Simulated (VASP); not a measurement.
Input of a VASP 6.6.1 run:

Contents of POSCAR:

```
Pt
1.0
   -1.5730534482      1.5730534482      1.5730534482
    1.5730534482     -1.5730534482      1.5730534482
    1.5730534482      1.5730534482     -1.5730534482
Pt
1
Direct
    0.0000000000      0.0000000000      0.0000000000
```

File INCAR.step1:

```
SYSTEM = Pt
PREC = Accurate ; ENCUT = 600
ISMEAR = 0 ; SIGMA = 0.1
LREAL = .False. ; LASPH = .True.
NELM = 100 ; GGA = PE
ALGO = Normal ; EDIFF = 1E-4
LWAVE = .True. ; LCHARG = .False.
```

File INCAR.step2:

```
SYSTEM = Pt
PREC = Accurate ; ENCUT = 600
EDIFF = 1E-6 ; ISMEAR = 0
SIGMA = 0.1 ; LREAL = .False.
LASPH = .True. ; NELM = 100
ALGO = Normal ; ISIF = 3
LWAVE = .False. ; LCHARG = .False.
METAGGA = R2SCAN ; LMIXTAU = .True.
IBRION = 2 ; NSW = 100
EDIFFG = -0.01 ; ISTART = 1
```

Contents of KPOINTS:

```
regular mesh
0
Gamma
  24 24 24
  0 0 0
```

Potentials or basis: VASP PAW PBE potentials, release 64 (Pt).

The run is started by

```bash
$ cat potpaw_PBE.64/Pt/POTCAR > POTCAR
$ cp INCAR.step1 INCAR
$ mpirun -np 1 vasp_std > vasp.out
$ cp INCAR.step2 INCAR
$ mpirun -np 1 vasp_std > vasp.out
```

(1) Predict the relaxed volume.

(2) What does it give for the space group after relaxing (to 0.1 Å)?

(3) What does it give for the relaxed cell?

Results:

(1) 15.52 Å³/atom.

(2) Im-3m (No. 229).

(3) a = 2.722 Å, b = 2.722 Å, c = 2.722 Å, α = 109.47°, β = 109.47°, γ = 109.47°.

Caveat: the PAW data sets were made with another functional, which shifts forces and pressure a little.

The r2SCAN cell relaxation behind this took 2.6 min of wall time on one MPI rank of Intel Xeon 6975P-C (Granite Rapids). The host was shared, so the time is rough.
